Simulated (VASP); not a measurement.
# Li16H (a cell with a defect) in VASP: a series of runs

Runs on Li16H (a cell with a defect). Level: PBE+D3(BJ). Tasks: single point.

Everything below comes from runs of VASP 6.6.1. Logs are shortened: lines on timing, memory, paths and dates and some standing lists are left out, and cuts for length are marked.

### Step 1. The cell of the first run

The cell holds a defect, 17 atoms: a = 6.980 Å, b = 6.980 Å, c = 6.980 Å, α = 90.00°, β = 90.00°, γ = 90.00°.

### Step 2. Single point, PBE+D3(BJ)

The input, INCAR:

```
PREC = Accurate
ENCUT = 520
EDIFF = 1E-6
ISMEAR = -1
SIGMA = 0.1
LREAL = Auto
LASPH = T
NELM = 80
ALGO = Normal
ISIF = 2
LWAVE = F
LCHARG = T
GGA = PE
IVDW = 12
LELF = T
LVHAR = T
NBANDS = 38
```

The input, KPOINTS:

```
regular mesh
0
Gamma
  3 3 3
```

The input, POSCAR:

```
Li16H
1.0
    6.9800000000      0.0000000000      0.0000000000
    0.0000000000      6.9800000000      0.0000000000
    0.0000000000      0.0000000000      6.9800000000
Li H
16 1
Direct
   -0.0080037580      0.0002675778     -0.0058778244
    0.5136411957      0.0001211151     -0.0011370670
    0.0017253152      0.5002176388     -0.0110874981
   -0.0080471521      0.0002696773      0.5058489051
    0.2420970875      0.2373668001      0.2499442973
    0.4823626866      0.5001910536      0.0133823158
    0.5135929353      0.0001224484      0.5010108268
    0.7513413906      0.2538459037      0.2498979135
    0.0016173265      0.5002201774      0.5111398327
    0.2420704266      0.7628210330      0.2499437728
    0.2621145723      0.2408197637      0.7499485911
    0.4823181657      0.5001910997      0.4865709859
    0.7513348878      0.7463388979      0.2498967971
    0.7533617794      0.2773743755      0.7499019291
    0.2621174649      0.7592674713      0.7499478551
    0.7535047985      0.7226624675      0.7498989796
    0.8925627777      0.4997681993      0.7500939876
```

Potentials or basis: VASP PAW PBE potentials, release 64 (Li_sv, H).

Launch:

```sh
$ cat potpaw_PBE.64/Li_sv/POTCAR potpaw_PBE.64/H/POTCAR > POTCAR
$ mpirun -np 1 vasp_std > vasp.out
```

OUTCAR:

```text
PREC = Accurate
   ENCUT = 520
   EDIFF = 1E-6
   ISMEAR = -1
   LREAL = Auto
   LASPH = T
   NELM = 80
   ISIF = 2
   GGA = PE
   IVDW = 12
 IVDW          = 12

 ion  position               nearest neighbor table
   1  0.992  0.000  0.994-
   2  0.514  0.000  0.999-
   3  0.002  0.500  0.989-
   4  0.992  0.000  0.506-
   5  0.242  0.237  0.250-
   6  0.482  0.500  0.013-
[... 9 lines left out ...]
  16  0.754  0.723  0.750-
  17  0.893  0.500  0.750-

  LATTYP: Found a simple cubic cell.
 ALAT       =     6.9800000000

  Lattice vectors:

 A1 = (   6.9800000000,   0.0000000000,   0.0000000000)
 A2 = (   0.0000000000,   6.9800000000,   0.0000000000)
 A3 = (   0.0000000000,   0.0000000000,   6.9800000000)

Analysis of symmetry for initial positions (statically):
=====================================================================
 Subroutine PRICEL returns:
 Original cell was already a primitive cell.

 Routine SETGRP: Setting up the symmetry group for a
 simple cubic supercell.

 Subroutine GETGRP returns: Found  1 space group operations
 (whereof  1 operations were pure point group operations)
 out of a pool of 48 trial point group operations.

The static configuration has the point symmetry C_1 .

Analysis of symmetry for dynamics (positions and initial velocities):
=====================================================================
 Subroutine PRICEL returns:
 Original cell was already a primitive cell.

 Routine SETGRP: Setting up the symmetry group for a
 simple cubic supercell.

 Subroutine GETGRP returns: Found  1 space group operations
 (whereof  1 operations were pure point group operations)
 out of a pool of 48 trial point group operations.

The dynamic configuration has the point symmetry C_1 .

 Subroutine INISYM returns: Found  1 space group operations
 (whereof  1 operations are pure point group operations),
 and found     1 'primitive' translations

----------------------------------------------------------------------------------------

                                     Primitive cell

  volume of cell :     340.0684

  direct lattice vectors                    reciprocal lattice vectors
     6.980000000  0.000000000  0.000000000     0.143266476  0.000000000  0.000000000
     0.000000000  6.980000000  0.000000000     0.000000000  0.143266476  0.000000000
     0.000000000  0.000000000  6.980000000     0.000000000  0.000000000  0.143266476

  length of vectors
[... 105 lines left out ...]
   IBRION =     -1    ionic relax: 0-MD 1-quasi-New 2-CG
   NFREE  =      0    steps in history (QN), initial steepest desc. (CG)
   ISIF   =      2    stress and relaxation
   ISYM   =      2    0-nonsym 1-usesym 2-fastsym
   POTIM  = 0.5000    time-step for ionic-motion
   TEBEG  =    0.0;   TEEND  =   0.0 temperature during run
   PSTRESS=    0.0 pullay stress
   NELECT =      49.0000    total number of electrons
   NUPDOWN=      -1.0000    fix difference up-down
   EMIN   =  10.00;   EMAX   =-10.00  energy-range for DOS
   EFERMI =   0.00;   METHOD = LEGACY
   ISMEAR =    -1;   SIGMA  =   0.10  broadening in eV -4-tet -1-fermi 0-gaus
   EFERMI_NEDOS =   21; number of points for ismear=-14 and -15
   IALGO  =     38    algorithm
   IMIX   =      4    mixing-type and parameters
     AMIX     =   0.40;   BMIX     =  1.00
     AMIX_MAG =   1.60;   BMIX_MAG =  1.00
  volume/ion in A,a.u.               =      20.00       134.99
  Fermi-wavevector in a.u.,A,eV,Ry     =   0.858258  1.621873 10.022155  0.736608
  Thomas-Fermi vector in A             =   1.975436
   LORBIT       =      0    0 simple, 1 ext, 2 COOP (PROOUT), +10 PAW based schemes
   GGA     = PE    functional components
   LHFCALC =     F    Hartree Fock is set to
   AEXX    =    0.0000 exact exchange contribution
   IVDW    =    12    specifies the selected vdW correction
   LEPSILON=     F    determine dielectric tensor
   LRPA    =     F    only Hartree local field effects (RPA)
 non-spin polarized calculation
  energy-cutoff  :      520.00
  volume of cell :      340.07
 maximum number of plane-waves:      9180
 NGX is ok and might be reduce to    54

 number of electron      48.9999977 magnetization

 Free energy of the ion-electron system (eV)
  ---------------------------------------------------
  ext. energy  EPLUGINS =         0.00000000
  ---------------------------------------------------
  free energy    TOTEN  =       -34.38519785 eV

  energy without entropy =      -34.10635886  energy(sigma->0) =      -34.24577835

 E-fermi :   0.4897     XC(G=0):  -6.9658

 val. band max:        0.4757582001   @ k =  -0.3333   0.3333   0.0000
 cond. band min:       0.5024688764   @ k =   0.3333   0.0000   0.3333
 fundamental gap:      0.0267106764
 Fermi energy:         0.4897307156

 k-point     1 :       0.0000    0.0000    0.0000
  band No.  band energies     occupation
      1     -46.1752      2.00000
      2     -46.1732      2.00000
      3     -46.1174      2.00000
      4     -46.1157      2.00000
      5     -46.0748      2.00000
      6     -46.0727      2.00000
[... 535 lines left out ...]
     35       3.6743      0.00000
     36       3.7945      0.00000
 [bands above 36 left out]

------------------------ aborting loop because EDIFF is reached ----------------------------------------

 Edisp (eV)   -2.66112

 E8    (eV) :    -1.1001

  FORCE on cell =-STRESS in cart. coord.  units (eV):
  Direction    XX          YY          ZZ          XY          YZ          ZX
  --------------------------------------------------------------------------------------
  -------------------------------------------------------------------------------------
  Total      -4.17178    -3.95108    -4.03196     0.00409    -0.00079    -0.00129
  in kB     -19.65465   -18.61488   -18.99591     0.01928    -0.00375    -0.00607
  external pressure =      -19.09 kB  Pullay stress =        0.00 kB

 VOLUME and BASIS-vectors are now :
 -----------------------------------------------------------------------------
  energy-cutoff  :      520.00
  volume of cell :      340.07
      direct lattice vectors                 reciprocal lattice vectors
     6.980000000  0.000000000  0.000000000     0.143266476  0.000000000  0.000000000
     0.000000000  6.980000000  0.000000000     0.000000000  0.143266476  0.000000000
     0.000000000  0.000000000  6.980000000     0.000000000  0.000000000  0.143266476

 POSITION                                       TOTAL-FORCE (eV/Angst)
 -----------------------------------------------------------------------------------
      6.92413      0.00187      6.93897         0.005401     -0.002377      0.000980
      3.58522      0.00085      6.97206         0.006408     -0.001120      0.004529
      0.01204      3.49152      6.90261         0.001405     -0.001674     -0.010057
      6.92383      0.00188      3.53083         0.005699     -0.002555     -0.002086
      1.68984      1.65682      1.74461        -0.005020      0.002796      0.001220
      3.36689      3.49133      0.09341         0.005395     -0.001252      0.007420
[... 9 lines left out ...]
      5.25946      5.04418      5.23429        -0.008709      0.007065      0.000936
      6.23009      3.48838      5.23566         0.005532      0.005066     -0.001594
 -----------------------------------------------------------------------------------
    total drift:                                0.010090     -0.003447     -0.000433

  FREE ENERGIE OF THE ION-ELECTRON SYSTEM (eV)
  ---------------------------------------------------
  free  energy   TOTEN  =       -37.0463211114 eV

  energy  without entropy=      -36.7674821262  energy(sigma->0) =      -36.90690162
```

OSZICAR:

```text
N       E                     dE             d eps       ncg     rms          rms(c)
DAV:   1     0.276589230772E+03    0.27659E+03   -0.20853E+04  1064   0.127E+03
DAV:   2     0.383628447177E+02   -0.23823E+03   -0.22331E+03  1088   0.339E+02
DAV:   3    -0.199765118082E+02   -0.58339E+02   -0.56839E+02  1964   0.847E+01
DAV:   4    -0.323431038714E+02   -0.12367E+02   -0.12196E+02  1802   0.645E+01
DAV:   5    -0.351451329437E+02   -0.28020E+01   -0.28010E+01  1898   0.186E+01    0.395E+00
DAV:   6    -0.345168380058E+02    0.62829E+00   -0.12769E+00  1420   0.547E+00    0.174E+00
DAV:   7    -0.343770829978E+02    0.13976E+00   -0.55335E-01  1558   0.210E+00    0.446E-01
DAV:   8    -0.343841976489E+02   -0.71147E-02   -0.70540E-02  1632   0.755E-01    0.228E-01
DAV:   9    -0.343850688262E+02   -0.87118E-03   -0.82828E-03  1528   0.256E-01    0.944E-02
DAV:  10    -0.343852041169E+02   -0.13529E-03   -0.93902E-04  1712   0.921E-02    0.258E-02
DAV:  11    -0.343852027287E+02    0.13882E-05   -0.68918E-05  1736   0.293E-02    0.925E-03
DAV:  12    -0.343851984320E+02    0.42967E-05   -0.70177E-06  1360   0.116E-02    0.271E-03
DAV:  13    -0.343851978470E+02    0.58497E-06   -0.15833E-06  1024   0.600E-03
   1 F= -.37046321E+02 E0= -.36906902E+02  d E =-.278839E+00
```

Run time: 3.8 min. Hardware: 1 thread of AMD EPYC 7R13 (Zen 3), shared host; peak memory 0.36 GiB.

What came out:

- Free energy: -37.0463 eV
- Largest force: 0.012 eV/Å
- Band gap on the k mesh: zero (an odd number of electrons rules out a gap without spin polarisation)
- Dispersion energy per atom: -0.157 eV

Forces in eV/Å, atoms in the order of the input:
```
Li   0.005 -0.002  0.001
Li   0.006 -0.001  0.005
Li   0.001 -0.002 -0.010
Li   0.006 -0.003 -0.002
Li  -0.005  0.003  0.001
Li   0.005 -0.001  0.007
Li   0.007 -0.001 -0.005
Li  -0.005  0.003  0.001
Li   0.002 -0.002  0.008
Li  -0.005 -0.001  0.001
Li  -0.003 -0.002  0.000
Li   0.005 -0.002 -0.008
Li  -0.005  0.000  0.000
Li  -0.010 -0.007  0.001
Li  -0.003  0.006  0.000
Li  -0.009  0.007  0.001
H    0.006  0.005 -0.002
```

Levels at points of the mesh, in eV from the Fermi level:
```
           k point  band 20  band 21  band 22  band 23  band 24  band 25  band 26  band 27  band 28  band 29
(0.00, 0.00, 0.00)    -1.11    -1.11    -1.09    -1.04    -0.31     0.27     0.28     0.29     0.29     0.30
```

Caveat: the cutoff is under 1.25 times the usual one of these potentials, so pressure, stress and relaxed cells hold a basis-set (Pulay) error.

(Continued in part 2 of 3.)

The gap in the log of VASP goes by the Fermi energy; the results here count the filled bands.